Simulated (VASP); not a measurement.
# PrHRh3: single point with PBE

PrHRh3:

```
Pr H Rh
1.0
     3.04385    1.75737    2.50091
    -3.04385    1.75737    2.50091
     0.00000   -3.51474    2.50091
Pr H Rh
1 1 3
Direct
  0.98119 0.98119 0.98119
  0.61999 0.61999 0.61999
  0.47717 0.99814 0.47717
  0.47717 0.47717 0.99814
  0.99814 0.47717 0.47717
```

This cell differs from its parent crystal: volume scaled by 1.10, then relaxed in part.

```yaml
Program: VASP 6.6.1
Task: single point
Functional: PBE
Potentials_or_basis: VASP PAW PBE potentials, release 64 (Pr, H, Rh_pv)
Cutoff: 520 eV
k_mesh: 6 × 6 × 6
Occupations: gaussian, width 0.1 eV
Spin: no spin polarisation
```

The pressure is -16.9 GPa and the largest force is 0.221 eV/Å.

Forces in eV/Å, atoms in the order of the input:
```
Pr   0.000  0.000  0.221
H    0.000  0.000  0.087
Rh   0.053 -0.031 -0.103
Rh   0.000  0.061 -0.103
Rh  -0.053 -0.031 -0.103
```

Stress tensor (GPa, compression positive):
```
-16.54   0.00   0.00
  0.00 -16.54   0.00
  0.00   0.00 -17.49
```

Levels at points of the mesh, in eV from the Fermi level:
| k point | band 27 | band 28 | band 29 | band 30 | band 31 | band 32 |
| --- | --- | --- | --- | --- | --- | --- |
| (0.00, 0.00, 0.00) | -0.08 | -0.02 | -0.02 | 0.05 | 0.05 | 0.09 |
| (0.50, 0.00, 0.00) | -1.16 | -0.91 | -0.45 | 0.19 | 0.19 | 0.21 |
| (0.50, 0.50, 0.00) | -1.28 | -1.23 | -0.77 | -0.39 | 0.11 | 0.13 |
| (0.50, 0.50, 0.50) | 0.00 | 0.00 | 0.00 | 0.04 | 0.05 | 0.05 |

It took 58 s on 1 thread of Intel(R) Xeon(R) 6975P-C (Granite Rapids), on a shared host, peak memory 0.24 GiB.

Caveat: spin-orbit coupling is left out, which moves the levels of the heavy elements; without U or exact exchange the f levels are misplaced, which can close gaps and shift moments and volumes. Spin polarisation is off, so any magnetic state and its effect on volume and gap are missing.
